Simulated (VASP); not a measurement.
**BiSe4: relaxation of cell and atoms with PBE**

Crystal: BiSe4.

```
Bi Se
1.0
     5.27004    0.00000    0.00000
     0.00000    5.27004    0.00000
     0.00000    0.00000    5.27004
Bi Se
1 4
Direct
  0.50000 0.50000 0.50000
  0.00000 0.00000 0.00000
  0.50000 0.50000 0.00000
  0.50000 0.00000 0.50000
  0.00000 0.50000 0.50000
```

The cell was generated, and may not be a known phase.

| Property | Result |
| --- | --- |
| Program | VASP 6.6.1 |
| Task | relaxation of cell and atoms |
| Functional | PBE |
| Potentials or basis | VASP PAW PBE potentials, release 64 (Bi_d, Se) |
| Cutoff | 500 eV |
| k mesh | 3 × 3 × 3 |
| Occupations | gaussian, width 0.2 eV |
| Spin | no spin polarisation |
| Dipole correction | no |
| Further INCAR settings | ALGO = Normal; EDIFF = 1e-07; IBRION = 2; EDIFFG = -0.08; NSW = 36; ISIF = 3 |

```json
{
  "Relaxed volume": "33.47 Å³/atom",
  "Relaxed cell": "a = 5.511 Å, b = 5.511 Å, c = 5.511 Å, α = 90.00°, β = 90.00°, γ = 90.00°",
  "Space group after relaxing (to 0.1 Å)": "Pm-3m (No. 221)",
  "Energy gained by relaxing": "68.7 meV/atom",
  "Ionic steps": "3",
  "Pressure after relaxing": "0.0 GPa",
  "Band gap on the k mesh": "zero (an odd number of electrons rules out a gap without spin polarisation)"
}
```

The path:
```tsv
step	energy change (eV)	largest force (eV/Å)	pressure (GPa)	volume (Å³)
1	0.0000	0.0000	5.89	146.37
2	-0.3388	0.0000	-0.53	170.36
3	-0.3435	0.0000	0.02	167.37
```

Final structure:
```yaml
crystal:
  lattice:
    - [5.51097, 0.00000, 0.00000]
    - [0.00000, 5.51097, 0.00000]
    - [0.00000, 0.00000, 5.51097]
  atoms:
    - { symbol: Bi, position: [0.50000, 0.50000, 0.50000] }
    - { symbol: Se, position: [0.00000, 0.00000, 0.00000] }
    - { symbol: Se, position: [0.50000, 0.50000, 0.00000] }
    - { symbol: Se, position: [0.50000, 0.00000, 0.50000] }
    - { symbol: Se, position: [0.00000, 0.50000, 0.50000] }
```

Levels at points of the mesh, in eV from the Fermi level:
| k point | band 15 | band 16 | band 17 | band 18 | band 19 | band 20 | band 21 | band 22 | band 23 |
| --- | --- | --- | --- | --- | --- | --- | --- | --- | --- |
| (0.00, 0.00, 0.00) | -1.30 | -1.30 | -0.54 | -0.54 | -0.54 | 0.50 | 0.50 | 0.50 | 5.63 |

It took 2.4 min on 1 thread of Intel Xeon 8481C (shared host), peak memory 0.24 GiB.

Caveat: the k points lie up to 0.38 Å⁻¹ apart in the final cell, too coarse for converged energies and pressures of a metal; spin-orbit coupling is left out, which moves the levels of the heavy elements; an odd number of electrons without spin polarisation forces a metal; a magnetic or distorted state may lie lower.
